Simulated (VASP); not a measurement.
# Zn2SbO4 (Cmmm) in VASP: single point with PBE

Aim: the single point of Zn2SbO4 with PBE.

All numbers are computed with VASP 6.6.1; they aren't measurements. Logs are shortened: lines on timing, memory, paths and dates and some standing lists are left out, and cuts for length are marked.

**1. The cell of the first run**

Symmetry: Cmmm, No. 65, orthorhombic system. Conventional cell: a = 5.587 Å, b = 10.013 Å, c = 3.861 Å, α = 90.00°, β = 90.00°, γ = 90.00°. Zn (site symmetry m2m) has 4 O at 1.82 to 2.35 Å within 2.4 Å. Within 2.6 Å of Sb (site symmetry mmm) lie 2 O at 1.93 Å. Within 2.4 Å of O (site symmetry 2/m) lie 2 Zn at 1.82 Å. Within 3.1 Å of O (site symmetry mmm) lie 4 Zn at 2.35 Å and 2 Sb at 2.79 Å. Within 2.6 Å of O (site symmetry mmm) lie 2 Sb at 1.93 Å.

The cell was generated, and may not be a known phase.

**2. Single point, PBE**

The input, INCAR:

```
SYSTEM = Zn2SbO4
PREC = Accurate
ENCUT = 600
EDIFF = 1E-6
ISMEAR = 0
SIGMA = 0.2
LREAL = .FALSE.
LASPH = .TRUE.
NELM = 120
ALGO = Normal
ISIF = 2
LWAVE = .FALSE.
LCHARG = .FALSE.
GGA = PE
NBANDS = 36
GGA_COMPAT = .FALSE.
```

The input, KPOINTS:

```
regular mesh
0
G
  3 3 4
  0 0 0
```

The input, POSCAR:

```
Zn2SbO4
1.0
    5.0065699720     -2.7933835304      0.0000000000
    5.0065699720      2.7933835304      0.0000000000
    0.0000000000      0.0000000000      3.8614113090
Zn Sb O
2 1 4
Direct
    0.6330225077      0.6330225077      0.5000000000
    0.3669774923      0.3669774923      0.5000000000
    0.0000000000      0.0000000000      0.0000000000
    0.0000000000      0.5000000000      0.5000000000
    0.5000000000      0.0000000000      0.5000000000
    0.5000000000      0.5000000000      0.0000000000
    0.0000000000      0.0000000000      0.5000000000
```

Potentials or basis: VASP PAW PBE potentials, release 64 (Zn, Sb, O).

Launch:

```console
cat potpaw_PBE.64/Zn/POTCAR potpaw_PBE.64/Sb/POTCAR potpaw_PBE.64/O/POTCAR > POTCAR
mpirun -np 1 vasp_std > vasp.out
```

OUTCAR:

```text
SYSTEM = Zn2SbO4
   PREC = Accurate
   ENCUT = 600
   EDIFF = 1E-6
   ISMEAR = 0
   LREAL = .FALSE.
   LASPH = .TRUE.
   NELM = 120
   ISIF = 2
   GGA = PE

 ion  position               nearest neighbor table
   1  0.633  0.633  0.500-   4 1.82   5 1.82   6 2.35   6 2.35   2 2.66
   2  0.367  0.367  0.500-   4 1.82   5 1.82   6 2.35   6 2.35   1 2.66
   3  0.000  0.000  0.000-   7 1.93   7 1.93   6 2.79   6 2.79
   4  0.000  0.500  0.500-   1 1.82   2 1.82
   5  0.500  0.000  0.500-   1 1.82   2 1.82
   6  0.500  0.500  0.000-   1 2.35   2 2.35   1 2.35   2 2.35   3 2.79   3 2.79
   7  0.000  0.000  0.500-   3 1.93   3 1.93

  LATTYP: Found a base centered orthorhombic cell.
 ALAT       =     5.5867670608
 B/A-ratio  =     1.7922959442
 C/A-ratio  =     0.6911709880

  Lattice vectors:

 A1 = (  -5.0065699720,  -2.7933835304,   0.0000000000)
 A2 = (   5.0065699720,  -2.7933835304,   0.0000000000)
 A3 = (   0.0000000000,   0.0000000000,   3.8614113090)

Analysis of symmetry for initial positions (statically):
=====================================================================
 Subroutine PRICEL returns:
 Original cell was already a primitive cell.

 Routine SETGRP: Setting up the symmetry group for a
 base centered orthorhombic supercell.

 Subroutine GETGRP returns: Found  8 space group operations
 (whereof  8 operations were pure point group operations)
 out of a pool of  8 trial point group operations.

The static configuration has the point symmetry D_2h.

Analysis of symmetry for dynamics (positions and initial velocities):
=====================================================================
 Subroutine PRICEL returns:
 Original cell was already a primitive cell.

 Routine SETGRP: Setting up the symmetry group for a
 base centered orthorhombic supercell.

 Subroutine GETGRP returns: Found  8 space group operations
 (whereof  8 operations were pure point group operations)
 out of a pool of  8 trial point group operations.

The dynamic configuration has the point symmetry D_2h.

 Subroutine INISYM returns: Found  8 space group operations
 (whereof  8 operations are pure point group operations),
 and found     1 'primitive' translations

----------------------------------------------------------------------------------------

                                     Primitive cell

  volume of cell :     108.0058

  direct lattice vectors                    reciprocal lattice vectors
     5.006569972 -2.793383530  0.000000000     0.099868773 -0.178994397  0.000000000
     5.006569972  2.793383530  0.000000000     0.099868773  0.178994397  0.000000000
     0.000000000  0.000000000  3.861411309     0.000000000  0.000000000  0.258972671

  length of vectors
     5.733126061  5.733126061  3.861411309     0.204970159  0.204970159  0.258972671

  position of ions in fractional coordinates (direct lattice)
     0.633022508  0.633022508  0.500000000
     0.366977492  0.366977492  0.500000000
     0.000000000  0.000000000  0.000000000
     0.000000000  0.500000000  0.500000000
     0.500000000  0.000000000  0.500000000
     0.500000000  0.500000000  0.000000000
     0.000000000  0.000000000  0.500000000

  ion indices of the primitive-cell ions
   primitive index   ion index
                 1           1
                 2           2
                 3           3
                 4           4
                 5           5
                 6           6
                 7           7

----------------------------------------------------------------------------------------

 KPOINTS: regular mesh

Automatic generation of k-mesh.
 Grid dimensions read from file:
 generate k-points for:    3    3    4

 Generating k-lattice:

  Cartesian coordinates                     Fractional coordinates (reciprocal lattice)
     0.033289591 -0.059664799  0.000000000     0.333333333  0.000000000  0.000000000
     0.033289591  0.059664799  0.000000000     0.000000000  0.333333333  0.000000000
     0.000000000  0.000000000  0.064743168     0.000000000  0.000000000  0.250000000

  Length of vectors
     0.068323386  0.068323386  0.064743168

  Shift w.r.t. Gamma in fractional coordinates (k-lattice)
     0.000000000  0.000000000  0.000000000

 Subroutine IBZKPT returns following result:
 ===========================================

 Found     12 irreducible k-points:

 Following reciprocal coordinates:
            Coordinates               Weight
  0.000000  0.000000  0.000000      1.000000
  0.333333 -0.000000  0.000000      4.000000
  0.333333  0.333333  0.000000      2.000000
 -0.333333  0.333333  0.000000      2.000000
  0.000000  0.000000  0.250000      2.000000
  0.333333 -0.000000  0.250000      8.000000
  0.333333  0.333333  0.250000      4.000000
 -0.333333  0.333333  0.250000      4.000000
  0.000000  0.000000  0.500000      1.000000
  0.333333 -0.000000  0.500000      4.000000
  0.333333  0.333333  0.500000      2.000000
 -0.333333  0.333333  0.500000      2.000000
   k-points           NKPTS =     12   k-points in BZ     NKDIM =     12   number of bands    NBANDS=     36
   number of dos      NEDOS =    301   number of ions     NIONS =      7
   total plane-waves  NPLWV =  73728
   dimension x,y,z NGX =    48 NGY =   48 NGZ =   32
   dimension x,y,z NGXF=    96 NGYF=   96 NGZF=   64
   ions per type =               2   1   4
   NGX,Y,Z   is equivalent  to a cutoff of  13.92, 13.92, 13.78 a.u.
   NGXF,Y,Z  is equivalent  to a cutoff of  27.84, 27.84, 27.55 a.u.
 SYSTEM =  Zn2SbO4
   PREC   = accura    normal or accurate (medium, high low for compatibility)
   ISTART =      0    job   : 0-new  1-cont  2-samecut
   ICHARG =      2    charge: 1-file 2-atom 10-const
   ISPIN  =      1    spin polarized calculation?
   LNONCOLLINEAR =      F non collinear calculations
   LSORBIT =      F    spin-orbit coupling
   LASPH  =      T    aspherical Exc in radial PAW
   ENCUT  =  600.0 eV  44.10 Ry    6.64 a.u.  11.45 11.45  7.71*2*pi/ulx,y,z
   NELM   =    120;   NELMIN=  2; NELMDL= -5     # of ELM steps
   EDIFF  = 0.1E-05   stopping-criterion for ELM
   LREAL  =      F    real-space projection
   EDIFFG = 0.1E-04   stopping-criterion for IOM
   NSW    =      0    number of steps for IOM
   IBRION =     -1    ionic relax: 0-MD 1-quasi-New 2-CG
   NFREE  =      0    steps in history (QN), initial steepest desc. (CG)
   ISIF   =      2    stress and relaxation
   ISYM   =      2    0-nonsym 1-usesym 2-fastsym
   POTIM  = 0.5000    time-step for ionic-motion
   TEBEG  =    0.0;   TEEND  =   0.0 temperature during run
   PSTRESS=    0.0 pullay stress
   NELECT =      53.0000    total number of electrons
   NUPDOWN=      -1.0000    fix difference up-down
   EMIN   =  10.00;   EMAX   =-10.00  energy-range for DOS
   EFERMI =   0.00;   METHOD = LEGACY
   ISMEAR =     0;   SIGMA  =   0.20  broadening in eV -4-tet -1-fermi 0-gaus
   EFERMI_NEDOS =   21; number of points for ismear=-14 and -15
   IALGO  =     38    algorithm
   IMIX   =      4    mixing-type and parameters
     AMIX     =   0.40;   BMIX     =  1.00
     AMIX_MAG =   1.60;   BMIX_MAG =  1.00
  volume/ion in A,a.u.               =      15.43       104.12
  Fermi-wavevector in a.u.,A,eV,Ry     =   1.291272  2.440151 22.686137  1.667384
  Thomas-Fermi vector in A             =   2.423052
   LORBIT       =      0    0 simple, 1 ext, 2 COOP (PROOUT), +10 PAW based schemes
   GGA     = PE    functional components
   LHFCALC =     F    Hartree Fock is set to
   AEXX    =    0.0000 exact exchange contribution
   IVDW    =     0    specifies the selected vdW correction
   LEPSILON=     F    determine dielectric tensor
   LRPA    =     F    only Hartree local field effects (RPA)
 non-spin polarized calculation
 Gauss-broadening in eV      SIGMA  =   0.20
  energy-cutoff  :      600.00
  volume of cell :      108.01
 maximum number of plane-waves:      3623
 NGX is ok and might be reduce to    48

 number of electron      52.9999978 magnetization

 Free energy of the ion-electron system (eV)
  ---------------------------------------------------
  ext. energy  EPLUGINS =         0.00000000
  ---------------------------------------------------
  free energy    TOTEN  =       -29.31768176 eV

  energy without entropy =      -29.27999485  energy(sigma->0) =      -29.29883831

 E-fermi :   2.0492     XC(G=0):  -9.7431

 val. band max:        1.6271155926   @ k =   0.0000   0.0000   0.0000
 cond. band min:       2.1505016814   @ k =   0.0000   0.0000   0.5000
 fundamental gap:      0.5233860888
 Fermi energy:         2.0492308969

 k-point     1 :       0.0000    0.0000    0.0000
  band No.  band energies     occupation
      1     -17.3649      2.00000
      2     -15.0699      2.00000
      3     -14.7311      2.00000
      4     -14.4523      2.00000
      5      -5.6900      2.00000
      6      -4.7560      2.00000
[... 28 lines left out ...]
     35      11.0991      0.00000
     36      11.9540      0.00000

 k-point     2 :       0.3333   -0.0000    0.0000
  band No.  band energies     occupation
      1     -17.3334      2.00000
      2     -15.0277      2.00000
      3     -14.7230      2.00000
      4     -14.5792      2.00000
      5      -5.6819      2.00000
      6      -4.7635      2.00000
[... 28 lines left out ...]
     35      11.4891      0.00000
     36      11.5641      0.00000

 k-point     3 :       0.3333    0.3333    0.0000
  band No.  band energies     occupation
      1     -17.3393      2.00000
      2     -15.0201      2.00000
      3     -14.8330      2.00000
      4     -14.4561      2.00000
      5      -5.6864      2.00000
      6      -4.6534      2.00000
[... 28 lines left out ...]
     35      11.7163      0.00000
     36      11.7985      0.00000
[... 274 lines left out ...]
 k-point    11 :       0.3333    0.3333    0.5000
  band No.  band energies     occupation
      1     -17.2217      2.00000
      2     -14.9234      2.00000
      3     -14.8473      2.00000
      4     -14.4259      2.00000
      5      -8.9319      2.00000
      6      -4.6382      2.00000
[... 28 lines left out ...]
     35      10.4513      0.00000
     36      10.9679      0.00000

 k-point    12 :      -0.3333    0.3333    0.5000
  band No.  band energies     occupation
      1     -17.2180      2.00000
      2     -14.8336      2.00000
      3     -14.8125      2.00000
      4     -14.5553      2.00000
      5      -9.0656      2.00000
      6      -4.7730      2.00000
[... 28 lines left out ...]
     35      10.6465      0.00000
     36      12.6092      0.00000

------------------------ aborting loop because EDIFF is reached ----------------------------------------

  FORCE on cell =-STRESS in cart. coord.  units (eV):
  Direction    XX          YY          ZZ          XY          YZ          ZX
  --------------------------------------------------------------------------------------
  -------------------------------------------------------------------------------------
  Total        0.6302528      0.4118886      0.3287810     -0.0000000      0.0000000      0.0000000
  in kB        9.3492855      6.1100317      4.8771980     -0.0000000      0.0000000      0.0000000
  external PRESSURE =       6.7788384 kB  Pullay stress =       0.0000000 kB

 VOLUME and BASIS-vectors are now :
 -----------------------------------------------------------------------------
  energy-cutoff  :      600.00
  volume of cell :      108.01
      direct lattice vectors                 reciprocal lattice vectors
     5.006569972 -2.793383530  0.000000000     0.099868773 -0.178994397  0.000000000
     5.006569972  2.793383530  0.000000000     0.099868773  0.178994397  0.000000000
     0.000000000  0.000000000  3.861411309     0.000000000  0.000000000  0.258972671

 POSITION                                       TOTAL-FORCE (eV/Angst)
 -----------------------------------------------------------------------------------
      6.33854      0.00000      1.93071        -0.196015      0.000000      0.000000
      3.67460      0.00000      1.93071         0.196015      0.000000      0.000000
      0.00000      0.00000      0.00000        -0.000000      0.000000      0.000000
      2.50328      1.39669      1.93071        -0.000000     -0.000000      0.000000
      2.50328     -1.39669      1.93071        -0.000000     -0.000000      0.000000
      5.00657      0.00000      0.00000        -0.000000      0.000000      0.000000
      0.00000      0.00000      1.93071        -0.000000      0.000000      0.000000
 -----------------------------------------------------------------------------------
    total drift:                                0.000000     -0.000000     -0.000000

  FREE ENERGIE OF THE ION-ELECTRON SYSTEM (eV)
  ---------------------------------------------------
  free  energy   TOTEN  =       -29.3176817634 eV

  energy  without entropy=      -29.2799948526  energy(sigma->0) =      -29.29883831
```

It took 68 s on 1 thread of Intel Xeon 8481C, shared host; peak memory 0.28 GiB.

What came out:

| Quantity | Value |
| --- | --- |
| Free energy | -29.3177 eV |
| Pressure | 0.7 GPa |
| Largest force | 0.196 eV/Å |
| Band gap on the k mesh | zero (an odd number of electrons rules out a gap without spin polarisation) |

Forces in eV/Å, atoms in the order of the input:
```
Zn  -0.196  0.000  0.000
Zn   0.196  0.000  0.000
Sb   0.000  0.000  0.000
O    0.000  0.000  0.000
O    0.000  0.000  0.000
O    0.000  0.000  0.000
O    0.000  0.000  0.000
```

Levels at points of the mesh, in eV from the Fermi level:
| k point | band 24 | band 25 | band 26 | band 27 | band 28 | band 29 |
| --- | --- | --- | --- | --- | --- | --- |
| (0.00, 0.00, 0.00) | -0.77 | -0.45 | -0.42 | 0.14 | 0.16 | 2.19 |
| (0.00, 0.00, 0.50) | -0.85 | -0.55 | 0.10 | 0.14 | 0.38 | 2.44 |

Caveat: the k points lie up to 0.43 Å⁻¹ apart, too coarse for converged energies and pressures of a metal; spin-orbit coupling is left out, which moves the levels of the heavy elements; an odd number of electrons without spin polarisation forces a metal; a magnetic or distorted state may lie lower.

The gap in the log of VASP goes by the Fermi energy; the results here count the filled bands.